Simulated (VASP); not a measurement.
# TiSi3 (Fm-3m) in VASP: relaxation of cell and atoms with r2SCAN

Aim: the relaxation of cell and atoms of TiSi3 with r2SCAN.

All numbers are computed with VASP 6.6.1; they aren't measurements. Logs are shortened: lines on timing, memory, paths and dates and some standing lists are left out, and cuts for length are marked.

## (1) The cell of the first run

The structure is cubic, space group Fm-3m (No. 225). Conventional cell: a = 6.193 Å, b = 6.193 Å, c = 6.193 Å, α = 90.00°, β = 90.00°, γ = 90.00°. Within 3.5 Å of Si (site symmetry -43m) lie 10 Si at 2.68 to 3.10 Å and 4 Ti at 2.68 Å. Si (site symmetry m-3m) has 8 Si at 2.68 Å and 6 Ti at 3.10 Å within 3.5 Å. Within 3.5 Å of Ti (site symmetry m-3m) lie 14 Si at 2.68 to 3.10 Å.

## (2) Relaxation of cell and atoms, r2SCAN

Contents of POSCAR:

```
TiSi3
1.0
    0.0000000000     -3.0964715711      3.0964715711
    3.0964715711     -3.0964715711      0.0000000000
    3.0964715711      0.0000000000      3.0964715711
Si Ti
3 1
Direct
    0.0000000000      0.0000000000      0.0000000000
    0.2500000000      0.2500000000      0.2500000000
    0.5000000000      0.5000000000      0.5000000000
    0.7500000000      0.7500000000      0.7500000000
```

Contents of INCAR.step1:

```
SYSTEM = TiSi3
  PREC = Accurate
  ENCUT = 600
  ISMEAR = 0
  SIGMA = 0.1
  LREAL = .FALSE.
  LASPH = .TRUE.
  NELM = 80
  GGA = PE
  ALGO = Normal
  EDIFF = 1E-4
  LWAVE = .TRUE.
  LCHARG = .FALSE.
```

Contents of INCAR.step2:

```
SYSTEM = TiSi3
  PREC = Accurate
  ENCUT = 600
  EDIFF = 1E-6
  ISMEAR = 0
  SIGMA = 0.1
  LREAL = .FALSE.
  LASPH = .TRUE.
  NELM = 80
  ALGO = Normal
  ISIF = 3
  LWAVE = .FALSE.
  LCHARG = .FALSE.
  METAGGA = R2SCAN
  LMIXTAU = .TRUE.
  IBRION = 2
  NSW = 80
  EDIFFG = -0.015
  ISTART = 1
```

Contents of KPOINTS:

```
Automatic mesh
0
G
  12 12 12
  0 0 0
```

Potentials or basis: VASP PAW PBE potentials, release 64 (Si, Ti_sv).

Started as:

```console
$ cat potpaw_PBE.64/Si/POTCAR potpaw_PBE.64/Ti_sv/POTCAR > POTCAR
$ cp INCAR.step1 INCAR
$ mpirun -np 1 vasp_std > vasp.out
$ cp INCAR.step2 INCAR
$ mpirun -np 1 vasp_std > vasp.out
```

OUTCAR:

```text
SYSTEM = TiSi3
   PREC = Accurate
   ENCUT = 600
   EDIFF = 1E-6
   ISMEAR = 0
   LREAL = .FALSE.
   LASPH = .TRUE.
   NELM = 80
   ISIF = 3
   METAGGA = R2SCAN
   IBRION = 2
   NSW = 80
   EDIFFG = -0.015
   ISTART = 1

 ion  position               nearest neighbor table
   1  0.000  0.000  0.000-   4 2.68   4 2.68   4 2.68   2 2.68   4 2.68   2 2.68   2 2.68   2 2.68
                             3 3.10   3 3.10   3 3.10   3 3.10   3 3.10   3 3.10
   2  0.250  0.250  0.250-   1 2.68   1 2.68   1 2.68   1 2.68   3 2.68   3 2.68   3 2.68   3 2.68

   3  0.500  0.500  0.500-   2 2.68   2 2.68   2 2.68   2 2.68   4 2.68   4 2.68   4 2.68   4 2.68
                             1 3.10   1 3.10   1 3.10   1 3.10   1 3.10   1 3.10
   4  0.750  0.750  0.750-   3 2.68   3 2.68   3 2.68   1 2.68   3 2.68   1 2.68   1 2.68   1 2.68

  LATTYP: Found a face centered cubic cell.
 ALAT       =     6.1929431422

  Lattice vectors:

 A1 = (   0.0000000000,  -3.0964715711,   3.0964715711)
 A2 = (   3.0964715711,  -3.0964715711,   0.0000000000)
 A3 = (   3.0964715711,   0.0000000000,   3.0964715711)

Analysis of symmetry for initial positions (statically):
=====================================================================
 Subroutine PRICEL returns:
 Original cell was already a primitive cell.

 Routine SETGRP: Setting up the symmetry group for a
 face centered cubic supercell.

 Subroutine GETGRP returns: Found 48 space group operations
 (whereof 24 operations were pure point group operations)
 out of a pool of 48 trial point group operations.

The static configuration has the point symmetry T_d .
 The point group associated with its full space group is O_h .

Analysis of symmetry for dynamics (positions and initial velocities):
=====================================================================
 Subroutine PRICEL returns:
 Original cell was already a primitive cell.

 Routine SETGRP: Setting up the symmetry group for a
 face centered cubic supercell.

 Subroutine GETGRP returns: Found 48 space group operations
 (whereof 24 operations were pure point group operations)
 out of a pool of 48 trial point group operations.

The dynamic configuration has the point symmetry T_d .
 The point group associated with its full space group is O_h .

 Subroutine INISYM returns: Found 48 space group operations
 (whereof 24 operations are pure point group operations),
 and found     1 'primitive' translations

----------------------------------------------------------------------------------------

                                     Primitive cell

  volume of cell :      59.3788

  direct lattice vectors                    reciprocal lattice vectors
     0.000000000 -3.096471571  3.096471571    -0.161474113 -0.161474113  0.161474113
     3.096471571 -3.096471571  0.000000000     0.161474113 -0.161474113 -0.161474113
     3.096471571  0.000000000  3.096471571     0.161474113  0.161474113  0.161474113

  length of vectors
     4.379072091  4.379072091  4.379072091     0.279681368  0.279681368  0.279681368

  position of ions in fractional coordinates (direct lattice)
     0.000000000  0.000000000  0.000000000
     0.250000000  0.250000000  0.250000000
     0.500000000  0.500000000  0.500000000
     0.750000000  0.750000000  0.750000000

  ion indices of the primitive-cell ions
   primitive index   ion index
                 1           1
                 2           2
                 3           3
                 4           4

----------------------------------------------------------------------------------------

 KPOINTS: Automatic mesh

Automatic generation of k-mesh.
 Grid dimensions read from file:
 generate k-points for:   12   12   12

 Generating k-lattice:

  Cartesian coordinates                     Fractional coordinates (reciprocal lattice)
    -0.013456176 -0.013456176  0.013456176     0.083333333  0.000000000  0.000000000
     0.013456176 -0.013456176 -0.013456176     0.000000000  0.083333333  0.000000000
     0.013456176  0.013456176  0.013456176     0.000000000  0.000000000  0.083333333

  Length of vectors
     0.023306781  0.023306781  0.023306781

  Shift w.r.t. Gamma in fractional coordinates (k-lattice)
     0.000000000  0.000000000  0.000000000

 Subroutine IBZKPT returns following result:
 ===========================================

 Found     72 irreducible k-points:

 Following reciprocal coordinates:
            Coordinates               Weight
  0.000000  0.000000  0.000000      1.000000
  0.083333  0.000000  0.000000      8.000000
  0.166667  0.000000  0.000000      8.000000
  0.250000  0.000000  0.000000      8.000000
  0.333333  0.000000  0.000000      8.000000
  0.416667  0.000000  0.000000      8.000000
[... 16 lines left out ...]
  0.500000  0.166667  0.000000     24.000000
 -0.416667  0.166667  0.000000     24.000000
 [... further k-points ...]
   k-points           NKPTS =     72   k-points in BZ     NKDIM =     72   number of bands    NBANDS=     16
   number of dos      NEDOS =    301   number of ions     NIONS =      4
   total plane-waves  NPLWV =  46656
   dimension x,y,z NGX =    36 NGY =   36 NGZ =   36
   dimension x,y,z NGXF=    72 NGYF=   72 NGZF=   72
   ions per type =               3   1
   NGX,Y,Z   is equivalent  to a cutoff of  13.67, 13.67, 13.67 a.u.
   NGXF,Y,Z  is equivalent  to a cutoff of  27.33, 27.33, 27.33 a.u.
 SYSTEM =  TiSi3
   PREC   = accura    normal or accurate (medium, high low for compatibility)
   ISTART =      1    job   : 0-new  1-cont  2-samecut
   ICHARG =      0    charge: 1-file 2-atom 10-const
   ISPIN  =      1    spin polarized calculation?
   LNONCOLLINEAR =      F non collinear calculations
   LSORBIT =      F    spin-orbit coupling
   LASPH  =      T    aspherical Exc in radial PAW
   ENCUT  =  600.0 eV  44.10 Ry    6.64 a.u.   8.75  8.75  8.75*2*pi/ulx,y,z
   NELM   =     80;   NELMIN=  2; NELMDL=  0     # of ELM steps
   EDIFF  = 0.1E-05   stopping-criterion for ELM
   LREAL  =      F    real-space projection
   EDIFFG = -.1E-01   stopping-criterion for IOM
   NSW    =     80    number of steps for IOM
   IBRION =      2    ionic relax: 0-MD 1-quasi-New 2-CG
   NFREE  =      1    steps in history (QN), initial steepest desc. (CG)
   ISIF   =      3    stress and relaxation
   ISYM   =      2    0-nonsym 1-usesym 2-fastsym
   POTIM  = 0.5000    time-step for ionic-motion
   TEBEG  =    0.0;   TEEND  =   0.0 temperature during run
   PSTRESS=    0.0 pullay stress
   NELECT =      24.0000    total number of electrons
   NUPDOWN=      -1.0000    fix difference up-down
   EMIN   =  10.00;   EMAX   =-10.00  energy-range for DOS
   EFERMI =   0.00;   METHOD = LEGACY
   ISMEAR =     0;   SIGMA  =   0.10  broadening in eV -4-tet -1-fermi 0-gaus
   EFERMI_NEDOS =   21; number of points for ismear=-14 and -15
   IALGO  =     38    algorithm
   IMIX   =      4    mixing-type and parameters
     AMIX     =   0.40;   BMIX     =  1.00
     AMIX_MAG =   1.60;   BMIX_MAG =  1.00
  volume/ion in A,a.u.               =      14.84       100.18
  Fermi-wavevector in a.u.,A,eV,Ry     =   1.210416  2.287355 19.934004  1.465108
  Thomas-Fermi vector in A             =   2.345964
   LORBIT       =      0    0 simple, 1 ext, 2 COOP (PROOUT), +10 PAW based schemes
   METAGGA = R2SCAN    functional components
   LHFCALC =     F    Hartree Fock is set to
   AEXX    =    0.0000 exact exchange contribution
   IVDW    =     0    specifies the selected vdW correction
   LEPSILON=     F    determine dielectric tensor
   LRPA    =     F    only Hartree local field effects (RPA)
 conjugate gradient relaxation of ions
 non-spin polarized calculation
 Gauss-broadening in eV      SIGMA  =   0.10
  energy-cutoff  :      600.00
  volume of cell :       59.38
 maximum number of plane-waves:      2006
   NGX = 17   NGY = 17   NGZ = 17

--------------------------------------- Ionic step        1  -------------------------------------------

 number of electron      24.0000000 magnetization

 Free energy of the ion-electron system (eV)
  ---------------------------------------------------
  ext. energy  EPLUGINS =         0.00000000
  ---------------------------------------------------
  free energy    TOTEN  =       -37.49398230 eV

  energy without entropy =      -37.47153509  energy(sigma->0) =      -37.48275869

------------------------ aborting loop because EDIFF is reached ----------------------------------------

  FORCE on cell =-STRESS in cart. coord.  units (eV):
  Direction    XX          YY          ZZ          XY          YZ          ZX
  --------------------------------------------------------------------------------------
  -------------------------------------------------------------------------------------
  Total       -0.0819849     -0.0819849     -0.0819849     -0.0000000      0.0000000      0.0000000
  in kB       -2.2121427     -2.2121427     -2.2121427     -0.0000000      0.0000000      0.0000000
  external PRESSURE =      -2.2121427 kB  Pullay stress =       0.0000000 kB

 VOLUME and BASIS-vectors are now :
 -----------------------------------------------------------------------------
  energy-cutoff  :      600.00
  volume of cell :       59.38
      direct lattice vectors                 reciprocal lattice vectors
     0.000000000 -3.096471571  3.096471571    -0.161474113 -0.161474113  0.161474113
     3.096471571 -3.096471571  0.000000000     0.161474113 -0.161474113 -0.161474113
     3.096471571  0.000000000  3.096471571     0.161474113  0.161474113  0.161474113

 POSITION                                       TOTAL-FORCE (eV/Angst)
 -----------------------------------------------------------------------------------
      0.00000      0.00000      0.00000        -0.000000     -0.000000      0.000000
      1.54824     -1.54824      1.54824        -0.000000      0.000000      0.000000
      3.09647     -3.09647      3.09647         0.000000     -0.000000     -0.000000
      4.64471     -4.64471      4.64471        -0.000000      0.000000      0.000000
 -----------------------------------------------------------------------------------
    total drift:                                0.000000     -0.000000      0.000000

  FREE ENERGIE OF THE ION-ELECTRON SYSTEM (eV)
  ---------------------------------------------------
  free  energy   TOTEN  =       -37.4939823011 eV

  energy  without entropy=      -37.4715350859  energy(sigma->0) =      -37.48275869

--------------------------------------- Ionic step        2  -------------------------------------------

 number of electron      24.0000001 magnetization

 Free energy of the ion-electron system (eV)
  ---------------------------------------------------
  ext. energy  EPLUGINS =         0.00000000
  ---------------------------------------------------
  free energy    TOTEN  =       -37.49406363 eV

  energy without entropy =      -37.47161872  energy(sigma->0) =      -37.48284117

 E-fermi :   9.9904     XC(G=0): -12.2041

 val. band max:        9.9727180586   @ k =  -0.2500   0.4167   0.1667
 cond. band min:      10.0044901130   @ k =   0.5000   0.3333   0.0833
 fundamental gap:      0.0317720544
 Fermi energy:         9.9903645166

 k-point     1 :       0.0000    0.0000    0.0000
  band No.  band energies     occupation
      1     -49.1082      2.00000
      2     -24.3825      2.00000
      3     -24.3824      2.00000
      4     -24.3824      2.00000
      5      -3.9126      2.00000
      6       5.8867      2.00000
[... 8 lines left out ...]
     15       9.5796      2.00000
     16      12.6981      0.00000
[... 419 lines left out ...]
 k-point    24 :      -0.4167    0.1667    0.0000
  band No.  band energies     occupation
      1     -49.1074      2.00000
      2     -24.3978      2.00000
      3     -24.3879      2.00000
      4     -24.3855      2.00000
      5      -1.2513      2.00000
      6      -0.0870      2.00000
[... 8 lines left out ...]
     15      12.5334      0.00000
     16      13.1974      0.00000

 [... further k-points ...]

------------------------ aborting loop because EDIFF is reached ----------------------------------------

  FORCE on cell =-STRESS in cart. coord.  units (eV):
  Direction    XX          YY          ZZ          XY          YZ          ZX
  --------------------------------------------------------------------------------------
  -------------------------------------------------------------------------------------
  Total        0.0207072      0.0207072      0.0207072      0.0000000     -0.0000000      0.0000000
  in kB        0.5603894      0.5603894      0.5603894      0.0000000     -0.0000000      0.0000000
  external PRESSURE =       0.5603894 kB  Pullay stress =       0.0000000 kB

 VOLUME and BASIS-vectors are now :
 -----------------------------------------------------------------------------
  energy-cutoff  :      600.00
  volume of cell :       59.20
      direct lattice vectors                 reciprocal lattice vectors
     0.000000000 -3.093409804  3.093409804    -0.161633935 -0.161633935  0.161633935
     3.093409804 -3.093409804  0.000000000     0.161633935 -0.161633935 -0.161633935
     3.093409804  0.000000000  3.093409804     0.161633935  0.161633935  0.161633935

 POSITION                                       TOTAL-FORCE (eV/Angst)
 -----------------------------------------------------------------------------------
      6.18682     -3.09341      3.09341         0.000000     -0.000000      0.000000
      1.54670     -1.54670      1.54670         0.000000     -0.000000     -0.000000
      3.09341     -3.09341      3.09341        -0.000000      0.000000      0.000000
      4.64011     -4.64011      4.64011         0.000000     -0.000000     -0.000000
 -----------------------------------------------------------------------------------
    total drift:                                0.000000     -0.000000      0.000000

  FREE ENERGIE OF THE ION-ELECTRON SYSTEM (eV)
  ---------------------------------------------------
  free  energy   TOTEN  =       -37.4940636306 eV

  energy  without entropy=      -37.4716187193  energy(sigma->0) =      -37.48284117

 reached required accuracy - stopping structural energy minimisation
```

It took 18 min on 1 thread of Oxide Virtual Turin-like, shared host; peak memory 0.24 GiB.

What came out:

- Free energy: -37.4941 eV
- Relaxed volume: 14.80 Å³/atom
- Relaxed cell: a = 4.375 Å, b = 4.375 Å, c = 4.375 Å, α = 60.00°, β = 60.00°, γ = 60.00°
- Space group after relaxing (to 0.1 Å): Fm-3m (No. 225)
- Energy gained by relaxing: 0.0 meV/atom
- Ionic steps: 2
- Pressure after relaxing: 0.1 GPa
- Band gap on the k mesh: zero (bands 12 and 13 overlap by 1.13 eV)

Final structure:
```yaml
crystal:
  lattice:
    - [0.00000, -3.09341, 3.09341]
    - [3.09341, -3.09341, 0.00000]
    - [3.09341, 0.00000, 3.09341]
  atoms:
    - { symbol: Si, position: [0.00000, 0.00000, 0.00000] }
    - { symbol: Si, position: [0.25000, 0.25000, 0.25000] }
    - { symbol: Si, position: [0.50000, 0.50000, 0.50000] }
    - { symbol: Ti, position: [0.75000, 0.75000, 0.75000] }
```

Caveat: the PAW data sets were made with another functional, which shifts forces and pressure a little.

The gap in the log of VASP goes by the Fermi energy; the results here count the filled bands.